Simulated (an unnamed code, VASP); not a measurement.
# Ir in VASP and in the unnamed code

```xyz
1
Lattice="0.0000 1.8098 2.1120 1.8098 0.0000 2.1120 1.8098 1.8098 0.0000" Properties=species:S:1:pos:R:3 pbc="T T T"
Ir    0.0000    0.0000    0.0000
```

Alike in both runs: task single point; functional LDA; k mesh 22 × 22 × 22; occupations gaussian, width 0.15 eV; no spin polarisation.

|  | VASP | unnamed code |
| --- | --- | --- |
| version | VASP 6.6.1 | unnamed code |
| potentials or method | VASP PAW LDA potentials, release 64 (Ir), cutoff 520 eV | scalar-relativistic, plane waves, PAW |
| valence electrons in the cell | 9 | 17 |

VASP gave:

```
gap on the k mesh at the Fermi level (eV)                     : none
pressure (GPa)                                                : 9.1
traceless stress, the component that is largest in VASP (GPa) : -38.98
```

Question: Which values does the unnamed code return?

Answer: gap on the k mesh at the Fermi level (eV): none; pressure (GPa): 6.7; traceless stress, the component that is largest in VASP (GPa): -39.02.

LDA's correlation is that of Perdew and Zunger in VASP and of Perdew and Wang (1992) in the unnamed code. A gap of «none» marks a metal or a gap that the smearing closes. VASP's potentials hold 9 valence electrons a cell and the unnamed code's 17, so a difference there can come from the potentials and not from the codes.

Spin-orbit coupling is off throughout.

Run times:

- unnamed code: 7.6 s of wall time on 1 thread of an Intel Xeon Platinum 8223CL (Skylake/Cascade Lake), started by `dft run input.yaml --threads 1 --pin off --max-ram 2048MiB --backend cpu --events-out ev --progress --plain --runs-dir out`.

Each time is that of a single run on a shared host, so it is rough. A time includes anything else that the run computed. The unnamed code was a development build. These times show the scale of the cost.
